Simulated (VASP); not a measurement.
Here is a VASP 6.6.1 calculation.

Contents of INCAR:

```
PREC = Accurate ; ENCUT = 400
EDIFF = 1E-6 ; ISMEAR = -1
SIGMA = 0.05 ; LREAL = F
LASPH = T ; NELM = 120
ALGO = Normal ; ISIF = 2
LWAVE = F ; LCHARG = F
GGA = PS ; NELECT = 214.0
NBANDS = 124 ; GGA_COMPAT = F
```

Contents of KPOINTS:

```
Automatic mesh
0
Gamma
  1 1 1
```

File POSCAR:

```
Ag11Te8Au4
1.0
   -5.2826830000      5.2826830000      5.2826830000
    5.2826830000     -5.2826830000      5.2826830000
    5.2826830000      5.2826830000     -5.2826830000
Ag Te Au
11 8 4
Direct
    0.5115771664      0.5298065396      0.1802682463
    0.4478500792      0.5645426765      0.8700976379
    0.7775215738      0.7533671810     -0.1525550558
    0.4748817978      0.2369345274      0.2132439141
    0.6339865557      0.3797218194      0.8280451430
    0.1977972178      0.2429636607      0.8542818110
   -0.1834484484     -0.0315937943      0.6387852536
    0.1085622590      0.9884655203      0.1245863134
    0.6807809592      0.3229324947      0.5486984549
    1.0148441616      0.5550493944      0.3887891816
    0.0295115191      0.7105764249      0.8036541280
    0.3898492490     -0.2696735731      0.7052950177
    0.8629989723      0.6592861998      0.1606475346
    0.8863772443      1.1230372900      1.0089948611
   -0.2110385954      0.6497361284      0.4985534813
    0.4251911387     -0.1559434855      0.0928978703
    1.4096908711      0.7547490546      0.3900953360
    0.3495193636      1.0157527908      0.6427605064
    0.2602086856      0.2647423667      0.4945876934
    0.2083789620      0.3725474347      0.2057003988
   -0.0220910473      0.3308167460      0.5998467067
   -0.0439549373      0.3799111171     -0.0985578730
    0.8430280598      0.2212701387      0.2707620351
```

Potentials or basis: VASP PAW PBE potentials, release 64 (Ag, Te, Au).

Command:

```sh
$ cat potpaw_PBE.64/Ag/POTCAR potpaw_PBE.64/Te/POTCAR potpaw_PBE.64/Au/POTCAR > POTCAR
$ mpirun -np 1 vasp_gam > vasp.out
```

Problem. Estimate the largest force.

Solution. 2.240 eV/Å.

Forces in eV/Å, atoms in the order of the input:
```
Ag  -0.384 -0.761  0.533
Ag  -0.249  1.264 -1.183
Ag   0.417 -0.929 -0.942
Ag  -0.418 -0.363 -0.311
Ag   0.189  0.002 -0.562
Ag   0.081  0.123  0.291
Ag   0.580 -0.149  0.249
Ag   0.204  0.697  0.317
Ag   0.394 -0.465 -0.162
Ag   0.711  0.609  1.167
Ag  -0.762  1.609  0.379
Te   0.157 -1.813  1.306
Te  -0.357 -0.381  0.375
Te  -1.374 -1.373 -0.531
Te  -0.082  0.162 -0.251
Te  -0.362 -0.413 -0.942
Te   0.093 -0.215 -0.195
Te   0.949 -0.441  0.151
Te   0.283  1.430  0.542
Au   0.020  0.658  1.317
Au   0.197  1.996  0.023
Au  -0.156 -0.320  0.032
Au  -0.131 -0.926 -1.603
```

Caveat: the k points lie up to 0.84 Å⁻¹ apart, too coarse for converged energies, forces and pressures; the cell carries a net charge on a neutralising background, which shifts energy and pressure; the PAW data sets were made with another functional, which shifts forces and pressure a little.

Time and hardware: the PBEsol single point behind this (23 atoms in its input) took 1.7 min on one MPI rank of Intel Xeon 8481C. The host was shared, so the time is rough.
